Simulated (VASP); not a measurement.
# Te2Mo in VASP: notebook

Te2Mo is run at these levels: LDA; tasks: single point.

Program: VASP 6.6.1. These are calculated values, not measurements. Logs are shortened: lines on timing, memory, paths and dates and some standing lists are left out, and cuts for length are marked.

**1. The cell of the first run**

The cell holds a slab with vacuum, 3 atoms: a = 3.560 Å, b = 3.560 Å, c = 17.524 Å, α = 90.00°, β = 90.00°, γ = 120.00°.

**2. Single point, LDA**

Contents of INCAR:

```
PREC     = Accurate       # precision mode
ENCUT    = 500            # plane-wave cutoff, eV
EDIFF    = 1E-6           # SCF threshold, eV
ISMEAR   = -1             # smearing method
SIGMA    = 0.05           # smearing width, eV
LREAL    = F              # projectors in reciprocal space
LASPH    = T              # aspherical terms in the spheres
NELM     = 120            # most SCF steps
ALGO     = Normal         # electronic algorithm
ISIF     = 2              # what is computed and relaxed
LWAVE    = F              # write WAVECAR
LCHARG   = F              # write CHGCAR
NBANDS   = 20             # bands
GGA_COMPAT= F
```

Contents of KPOINTS:

```
regular mesh
0
Gamma
  9 9 2
```

Contents of POSCAR:

```
Te2Mo
1.0
    3.5602300000      0.0000000000      0.0000000000
   -1.7801200000      3.0832500000      0.0000000000
    0.0000000000      0.0000000000     17.5240600000
Te Mo
2 1
Direct
    0.3333333333      0.6666666667      0.8978600000
    0.3333333333      0.6666666667      0.1021400000
    0.0000000000      0.0000000000      0.0000000000
```

Potentials or basis: VASP PAW LDA potentials, release 64 (Te, Mo_sv).

Launch:

```console
$ cat potpaw_LDA.64/Te/POTCAR potpaw_LDA.64/Mo_sv/POTCAR > POTCAR
$ mpirun -np 1 vasp_std > vasp.out
```

OUTCAR:

```text
PREC = Accurate
   ENCUT = 500
   EDIFF = 1E-6
   ISMEAR = -1
   LREAL = F
   LASPH = T
   NELM = 120
   ISIF = 2

 ion  position               nearest neighbor table
   1  0.333  0.667  0.898-   3 2.73   3 2.73   3 2.73   2 3.58
   2  0.333  0.667  0.102-   3 2.73   3 2.73   3 2.73   1 3.58
   3  0.000  0.000  0.000-   1 2.73   2 2.73   1 2.73   2 2.73   1 2.73   2 2.73

  LATTYP: Found a hexagonal cell.
 ALAT       =     3.5602300000
 C/A-ratio  =     4.9221707586

  Lattice vectors:

 A1 = (   3.5602300000,   0.0000000000,   0.0000000000)
 A2 = (  -1.7801200000,   3.0832500000,   0.0000000000)
 A3 = (   0.0000000000,   0.0000000000,  17.5240600000)

Analysis of symmetry for initial positions (statically):
=====================================================================
 Subroutine PRICEL returns:
 Original cell was already a primitive cell.

 Routine SETGRP: Setting up the symmetry group for a
 hexagonal supercell.

 Subroutine GETGRP returns: Found 12 space group operations
 (whereof 12 operations were pure point group operations)
 out of a pool of 24 trial point group operations.

The static configuration has the point symmetry D_3h.

Analysis of symmetry for dynamics (positions and initial velocities):
=====================================================================
 Subroutine PRICEL returns:
 Original cell was already a primitive cell.

 Routine SETGRP: Setting up the symmetry group for a
 hexagonal supercell.

 Subroutine GETGRP returns: Found 12 space group operations
 (whereof 12 operations were pure point group operations)
 out of a pool of 24 trial point group operations.

The dynamic configuration has the point symmetry D_3h.

 Subroutine INISYM returns: Found 12 space group operations
 (whereof 12 operations are pure point group operations),
 and found     1 'primitive' translations

----------------------------------------------------------------------------------------

                                     Primitive cell

  volume of cell :     192.3630

  direct lattice vectors                    reciprocal lattice vectors
     3.560230000  0.000000000  0.000000000     0.280880730  0.162167001  0.000000000
    -1.780120000  3.083250000  0.000000000     0.000000000  0.324333090  0.000000000
     0.000000000  0.000000000 17.524060000     0.000000000  0.000000000  0.057064402

  length of vectors
     3.560230000  3.560232826 17.524060000     0.324333348  0.324333090  0.057064402

  position of ions in fractional coordinates (direct lattice)
     0.333333333  0.666666667  0.897860000
     0.333333333  0.666666667  0.102140000
     0.000000000  0.000000000  0.000000000

  ion indices of the primitive-cell ions
   primitive index   ion index
                 1           1
                 2           2
                 3           3

----------------------------------------------------------------------------------------

 KPOINTS: regular mesh

Automatic generation of k-mesh.
 Grid dimensions read from file:
 generate k-points for:    9    9    2

 Generating k-lattice:

  Cartesian coordinates                     Fractional coordinates (reciprocal lattice)
     0.031208970  0.018018556  0.000000000     0.111111111 -0.000000000  0.000000000
     0.000000000  0.036037010  0.000000000     0.000000000  0.111111111  0.000000000
     0.000000000  0.000000000  0.028532201     0.000000000  0.000000000  0.500000000

  Length of vectors
     0.036037039  0.036037010  0.028532201

  Shift w.r.t. Gamma in fractional coordinates (k-lattice)
     0.000000000  0.000000000  0.000000000

 Subroutine IBZKPT returns following result:
 ===========================================

 Found     24 irreducible k-points:

 Following reciprocal coordinates:
            Coordinates               Weight
  0.000000  0.000000  0.000000      1.000000
  0.111111 -0.000000  0.000000      6.000000
  0.222222 -0.000000  0.000000      6.000000
  0.333333 -0.000000  0.000000      6.000000
  0.444444 -0.000000  0.000000      6.000000
  0.111111  0.111111  0.000000      6.000000
[... 16 lines left out ...]
  0.333333  0.222222  0.500000     12.000000
  0.333333  0.333333  0.500000      2.000000
   k-points           NKPTS =     24   k-points in BZ     NKDIM =     24   number of bands    NBANDS=     20
   number of dos      NEDOS =    301   number of ions     NIONS =      3
   total plane-waves  NPLWV = 100352
   dimension x,y,z NGX =    28 NGY =   28 NGZ =  128
   dimension x,y,z NGXF=    56 NGYF=   56 NGZF=  256
   ions per type =               2   1
   NGX,Y,Z   is equivalent  to a cutoff of  13.07, 13.07, 12.14 a.u.
   NGXF,Y,Z  is equivalent  to a cutoff of  26.15, 26.15, 24.29 a.u.
 SYSTEM =  unknown system
   PREC   = accura    normal or accurate (medium, high low for compatibility)
   ISTART =      0    job   : 0-new  1-cont  2-samecut
   ICHARG =      2    charge: 1-file 2-atom 10-const
   ISPIN  =      1    spin polarized calculation?
   LNONCOLLINEAR =      F non collinear calculations
   LSORBIT =      F    spin-orbit coupling
   LASPH  =      T    aspherical Exc in radial PAW
   ENCUT  =  500.0 eV  36.75 Ry    6.06 a.u.   6.49  6.49 31.95*2*pi/ulx,y,z
   NELM   =    120;   NELMIN=  2; NELMDL= -5     # of ELM steps
   EDIFF  = 0.1E-05   stopping-criterion for ELM
   LREAL  =      F    real-space projection
   EDIFFG = 0.1E-04   stopping-criterion for IOM
   NSW    =      0    number of steps for IOM
   IBRION =     -1    ionic relax: 0-MD 1-quasi-New 2-CG
   NFREE  =      0    steps in history (QN), initial steepest desc. (CG)
   ISIF   =      2    stress and relaxation
   ISYM   =      2    0-nonsym 1-usesym 2-fastsym
   POTIM  = 0.5000    time-step for ionic-motion
   TEBEG  =    0.0;   TEEND  =   0.0 temperature during run
   PSTRESS=    0.0 pullay stress
   NELECT =      26.0000    total number of electrons
   NUPDOWN=      -1.0000    fix difference up-down
   EMIN   =  10.00;   EMAX   =-10.00  energy-range for DOS
   EFERMI =   0.00;   METHOD = LEGACY
   ISMEAR =    -1;   SIGMA  =   0.05  broadening in eV -4-tet -1-fermi 0-gaus
   EFERMI_NEDOS =   21; number of points for ismear=-14 and -15
   IALGO  =     38    algorithm
   IMIX   =      4    mixing-type and parameters
     AMIX     =   0.40;   BMIX     =  1.00
     AMIX_MAG =   1.60;   BMIX_MAG =  1.00
  volume/ion in A,a.u.               =      64.12       432.71
  Fermi-wavevector in a.u.,A,eV,Ry     =   0.840154  1.587660  9.603786  0.705858
  Thomas-Fermi vector in A             =   1.954489
   LORBIT       =      0    0 simple, 1 ext, 2 COOP (PROOUT), +10 PAW based schemes
   GGA     = CA    functional components
   LHFCALC =     F    Hartree Fock is set to
   AEXX    =    0.0000 exact exchange contribution
   IVDW    =     0    specifies the selected vdW correction
   LEPSILON=     F    determine dielectric tensor
   LRPA    =     F    only Hartree local field effects (RPA)
 non-spin polarized calculation
  energy-cutoff  :      500.00
  volume of cell :      192.36
 maximum number of plane-waves:      4959
 NGX is ok and might be reduce to    28

 number of electron      25.9999993 magnetization

 Free energy of the ion-electron system (eV)
  ---------------------------------------------------
  ext. energy  EPLUGINS =         0.00000000
  ---------------------------------------------------
  free energy    TOTEN  =       -20.41229664 eV

  energy without entropy =      -20.41229475  energy(sigma->0) =      -20.41229570

 E-fermi :   0.3902     XC(G=0):  -4.8294

 val. band max:       -0.1343068554   @ k =   0.3333   0.3333   0.5000
 cond. band min:       0.9093445534   @ k =   0.3333   0.3333   0.5000
 fundamental gap:      1.0436514088
 Fermi energy:         0.3902425936

 k-point     1 :       0.0000    0.0000    0.0000
  band No.  band energies     occupation
      1     -60.4381      2.00000
      2     -34.7741      2.00000
      3     -34.6668      2.00000
      4     -34.6668      2.00000
      5     -12.6719      2.00000
      6     -11.6917      2.00000
[... 12 lines left out ...]
     19       4.7632      0.00000
     20       5.5504      0.00000

 k-point     2 :       0.1111   -0.0000    0.0000
  band No.  band energies     occupation
      1     -60.4371      2.00000
      2     -34.7710      2.00000
      3     -34.6806      2.00000
      4     -34.6700      2.00000
      5     -12.5077      2.00000
      6     -11.5803      2.00000
[... 12 lines left out ...]
     19       4.9654      0.00000
     20       5.8729      0.00000

 k-point     3 :       0.2222   -0.0000    0.0000
  band No.  band energies     occupation
      1     -60.4346      2.00000
      2     -34.7633      2.00000
      3     -34.7154      2.00000
      4     -34.6781      2.00000
      5     -12.0460      2.00000
      6     -11.2684      2.00000
[... 12 lines left out ...]
     19       5.5195      0.00000
     20       6.3357      0.00000

 k-point     4 :       0.3333   -0.0000    0.0000
  band No.  band energies     occupation
      1     -60.4317      2.00000
      2     -34.7547      2.00000
      3     -34.7544      2.00000
      4     -34.6873      2.00000
      5     -11.4014      2.00000
      6     -10.8421      2.00000
[... 12 lines left out ...]
     19       5.7891      0.00000
     20       6.0444      0.00000

 k-point     5 :       0.4444   -0.0000    0.0000
  band No.  band energies     occupation
      1     -60.4298      2.00000
      2     -34.7802      2.00000
      3     -34.7486      2.00000
      4     -34.6933      2.00000
      5     -10.8580      2.00000
      6     -10.4994      2.00000
[... 12 lines left out ...]
     19       5.8411      0.00000
     20       6.3094      0.00000
[... 353 lines left out ...]
      6     -10.4013      2.00000
[... 12 lines left out ...]
     19       6.6121      0.00000
     20       7.0155      0.00000

 k-point    22 :       0.2222    0.2222    0.5000
  band No.  band energies     occupation
      1     -60.4304      2.00000
      2     -34.7572      2.00000
      3     -34.7505      2.00000
      4     -34.7062      2.00000
      5     -11.0801      2.00000
      6     -10.6260      2.00000
[... 12 lines left out ...]
     19       6.4050      0.00000
     20       6.5550      0.00000

 k-point    23 :       0.3333    0.2222    0.5000
  band No.  band energies     occupation
      1     -60.4290      2.00000
      2     -34.7666      2.00000
      3     -34.7461      2.00000
      4     -34.7210      2.00000
      5     -10.6400      2.00000
      6     -10.3407      2.00000
[... 12 lines left out ...]
     19       6.1742      0.00000
     20       6.8872      0.00000

 k-point    24 :       0.3333    0.3333    0.5000
  band No.  band energies     occupation
      1     -60.4285      2.00000
      2     -34.7561      2.00000
      3     -34.7445      2.00000
      4     -34.7399      2.00000
      5     -10.4835      2.00000
      6     -10.2338      2.00000
[... 12 lines left out ...]
     19       5.0196      0.00000
     20       7.1850      0.00000

------------------------ aborting loop because EDIFF is reached ----------------------------------------

  FORCE on cell =-STRESS in cart. coord.  units (eV):
  Direction    XX          YY          ZZ          XY          YZ          ZX
  --------------------------------------------------------------------------------------
  -------------------------------------------------------------------------------------
  Total       -2.3724116     -2.3724122     -1.3311232      0.0000038      0.0000000      0.0000000
  in kB      -19.7596429    -19.7596477    -11.0868277      0.0000320      0.0000000      0.0000000
  external PRESSURE =     -16.8687061 kB  Pullay stress =       0.0000000 kB

 VOLUME and BASIS-vectors are now :
 -----------------------------------------------------------------------------
  energy-cutoff  :      500.00
  volume of cell :      192.36
      direct lattice vectors                 reciprocal lattice vectors
     3.560230000  0.000000000  0.000000000     0.280880730  0.162167001  0.000000000
    -1.780120000  3.083250000  0.000000000     0.000000000  0.324333090  0.000000000
     0.000000000  0.000000000 17.524060000     0.000000000  0.000000000  0.057064402

 POSITION                                       TOTAL-FORCE (eV/Angst)
 -----------------------------------------------------------------------------------
     -0.00000      2.05550     15.73415         0.000000     -0.000000      0.368527
     -0.00000      2.05550      1.78991         0.000000     -0.000000     -0.368527
      0.00000      0.00000      0.00000        -0.000000      0.000000      0.000000
 -----------------------------------------------------------------------------------
    total drift:                                0.000097      0.000007     -0.000000

  FREE ENERGIE OF THE ION-ELECTRON SYSTEM (eV)
  ---------------------------------------------------
  free  energy   TOTEN  =       -20.4122966445 eV

  energy  without entropy=      -20.4122947524  energy(sigma->0) =      -20.41229570
```

Wall time 2.4 min (1 thread of Intel Xeon 8481C, shared host); peak memory 0.29 GiB.

What came out:

```yaml
Free_energy: -20.4123 eV
Largest_force: 0.369 eV/Å
Band_gap_on_the_k_mesh: 1.04 eV
```

Forces in eV/Å, atoms in the order of the input:
```
Te   0.000  0.000  0.369
Te   0.000  0.000 -0.369
Mo   0.000  0.000  0.000
```

Levels at points of the mesh, in eV from the valence-band top:
```
           k point  band 11  band 12  band 13  band 14  band 15  band 16
(0.00, 0.00, 0.00)    -0.89    -0.89    -0.37     3.06     3.06     3.36
(0.00, 0.00, 0.50)    -0.89    -0.89    -0.37     3.06     3.06     3.36
```

Caveat: there is no dipole correction, which matters where the two faces differ; spin-orbit coupling is left out, which moves the levels of the heavy elements.

**3. Single point, LDA**

Contents of INCAR:

```
PREC = Accurate
ENCUT = 500
EDIFF = 1E-6
ISMEAR = -1
SIGMA = 0.05
LREAL = False
LASPH = True
NELM = 120
ALGO = Normal
ISIF = 2
LWAVE = False
LCHARG = False
NBANDS = 20
GGA_COMPAT = False
```

Contents of KPOINTS:

```
Automatic mesh
0
Gamma
  7 7 2
```

POSCAR is that of step 2.

Potentials or basis: VASP PAW LDA potentials, release 64 (Te, Mo_sv).

Launch:

```console
$ cat potpaw_LDA.64/Te/POTCAR potpaw_LDA.64/Mo_sv/POTCAR > POTCAR
$ mpirun -np 1 vasp_std > vasp.out
```

OUTCAR:

```text
PREC = Accurate
   ENCUT = 500
   EDIFF = 1E-6
   ISMEAR = -1
   LREAL = False
   LASPH = True
   NELM = 120
   ISIF = 2

 ion  position               nearest neighbor table
   1  0.333  0.667  0.898-   3 2.73   3 2.73   3 2.73   2 3.58
   2  0.333  0.667  0.102-   3 2.73   3 2.73   3 2.73   1 3.58
   3  0.000  0.000  0.000-   1 2.73   2 2.73   1 2.73   2 2.73   1 2.73   2 2.73

  LATTYP: Found a hexagonal cell.
 ALAT       =     3.5602300000
 C/A-ratio  =     4.9221707586

  Lattice vectors:
[... 548 lines left out ...]

  FORCE on cell =-STRESS in cart. coord.  units (eV):
  Direction    XX          YY          ZZ          XY          YZ          ZX
  --------------------------------------------------------------------------------------
  -------------------------------------------------------------------------------------
  Total       -2.3688680     -2.3688685     -1.3339159      0.0000038      0.0000000      0.0000000
  in kB      -19.7301282    -19.7301331    -11.1100884      0.0000320      0.0000000      0.0000000
  external PRESSURE =     -16.8567832 kB  Pullay stress =       0.0000000 kB

 VOLUME and BASIS-vectors are now :
 -----------------------------------------------------------------------------
  energy-cutoff  :      500.00
  volume of cell :      192.36
      direct lattice vectors                 reciprocal lattice vectors
     3.560230000  0.000000000  0.000000000     0.280880730  0.162167001  0.000000000
    -1.780120000  3.083250000  0.000000000     0.000000000  0.324333090  0.000000000
     0.000000000  0.000000000 17.524060000     0.000000000  0.000000000  0.057064402

 POSITION                                       TOTAL-FORCE (eV/Angst)
 -----------------------------------------------------------------------------------
     -0.00000      2.05550     15.73415         0.000000      0.000000      0.369250
     -0.00000      2.05550      1.78991         0.000000      0.000000     -0.369250
      0.00000      0.00000      0.00000        -0.000000     -0.000000      0.000000
 -----------------------------------------------------------------------------------
    total drift:                                0.000097      0.000007     -0.000000

  FREE ENERGIE OF THE ION-ELECTRON SYSTEM (eV)
  ---------------------------------------------------
  free  energy   TOTEN  =       -20.4118338942 eV

  energy  without entropy=      -20.4118334277  energy(sigma->0) =      -20.41183366
```

stdout:

```text
POSCAR found type information on POSCAR TeMo
 POSCAR found :  2 types and       3 ions
 scaLAPACK will be used
 LDA part: xc-table for (Slater(with rela. corr.)+CA(PZ))
 , standard interpolation
 POSCAR, INCAR and KPOINTS ok, starting setup
 FFT: planning ... GRIDC
 FFT: planning ... GRID_SOFT
 FFT: planning ... GRID
 WAVECAR not read
 entering main loop
```

Run time: 71 s. Hardware: 1 thread of Intel Xeon 8481C, shared host; peak memory 0.27 GiB.

Results:

```
Free energy            : -20.4118 eV
Largest force          : 0.369 eV/Å
Band gap on the k mesh : 1.38 eV
```

Forces on the atoms (eV/Å):
```
Te   0.000  0.000  0.369
Te   0.000  0.000 -0.369
Mo   0.000  0.000  0.000
```

Levels at points of the mesh, in eV from the valence-band top:
| k point | band 11 | band 12 | band 13 | band 14 | band 15 | band 16 |
| --- | --- | --- | --- | --- | --- | --- |
| (0.00, 0.00, 0.00) | -0.74 | -0.74 | -0.22 | 3.21 | 3.21 | 3.51 |
| (0.00, 0.00, 0.50) | -0.74 | -0.74 | -0.22 | 3.21 | 3.21 | 3.51 |

Caveat: there is no dipole correction, which matters where the two faces differ; spin-orbit coupling is left out, which moves the levels of the heavy elements.
